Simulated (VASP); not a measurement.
A run of VASP 6.6.1 is set up as follows.

The input INCAR:

```
SYSTEM = Pt
PREC     = Accurate       ! precision mode
ENCUT    = 500            ! plane-wave cutoff, eV
EDIFF    = 1E-6           ! SCF threshold, eV
ISMEAR   = -1             ! smearing method
SIGMA    = 0.1            ! smearing width, eV
LREAL    = .FALSE.        ! projectors in reciprocal space
LASPH    = .TRUE.         ! aspherical terms in the spheres
NELM     = 120            ! most SCF steps
ALGO     = Normal         ! electronic algorithm
ISIF     = 2              ! what is computed and relaxed
LWAVE    = .FALSE.        ! write WAVECAR
LCHARG   = .TRUE.         ! write CHGCAR
GGA      = PS             ! functional
LELF     = .TRUE.         ! ELF
LVHAR    = .TRUE.       
NBANDS   = 11             ! bands
GGA_COMPAT= .FALSE.
```

File KPOINTS:

```
regular mesh
0
G
  14 14 14
  0 0 0
```

The input POSCAR:

```
Pt
1.0
   -1.5613980215      1.5613980215      1.5613980215
    1.5613980215     -1.5613980215      1.5613980215
    1.5613980215      1.5613980215     -1.5613980215
Pt
1
Direct
    0.0000000000      0.0000000000      0.0000000000
```

Potentials or basis: VASP PAW PBE potentials, release 64 (Pt).

Run with:

```sh
$ cat potpaw_PBE.64/Pt/POTCAR > POTCAR
$ mpirun -np 1 vasp_std > vasp.out
```

(1) Predict the pressure.

(2) Estimate the band gap on the k mesh.

Results:

(1) -0.4 GPa.

(2) zero (bands 5 and 6 overlap by 2.32 eV).

Caveat: the PAW data sets were made with another functional, which shifts forces and pressure a little; spin-orbit coupling is left out, which moves the levels of the heavy elements.

Time and hardware: the PBEsol single point behind this took 14 s of wall time on one MPI rank of Intel Xeon 8481C. The host was shared with other jobs.
